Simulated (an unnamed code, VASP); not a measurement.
**GaP: VASP beside the unnamed code**

```
CELL_PARAMETERS angstrom
-0.01389 2.70613 2.73123
2.70613 -0.01389 2.73123
2.69224 2.69224 0.00000
ATOMIC_POSITIONS crystal
Ga 0.99925 0.99925 0.00075
P 0.25075 0.25075 0.24925
```

Alike in both runs: task single point; functional PBEsol; k mesh 8 × 8 × 8; no spin polarisation.

|  | VASP | unnamed code |
| --- | --- | --- |
| version | VASP 6.6.1 | unnamed code |
| potentials or method | VASP PAW PBE potentials, release 64 (Ga_d, P), cutoff 500 eV | scalar-relativistic, all-electron LAPW |
| occupations | gaussian, width 0.01 eV | fixed |

|  | VASP | unnamed code | unnamed code less VASP |
| --- | --- | --- | --- |
| gap on the k mesh at the Fermi level (eV) | 1.41 | 1.41 | -0.001 |
| least direct gap on the mesh (eV) | 1.78 | 1.78 | -0.004 |
| pressure (GPa) | 0.4 | 0.4 | +0.08 |
| traceless stress, the component that is largest in VASP (GPa) | 0.70 | 0.70 | -0.002 |

VASP's potentials were made for PBE, not for PBEsol. The unnamed code ran all-electron here, and VASP with PAW potentials.

Run times:

- unnamed code: 21 s of wall time on 4 threads of an Arm Neoverse N1, started by `dft run input.yaml --threads 4 --pin off --max-ram 10240MiB --backend cpu --events-out ev --progress --plain --runs-dir out`.

Each time is that of a single run on a shared host, so it is rough. A time includes anything else that the run computed. The unnamed code was a development build.
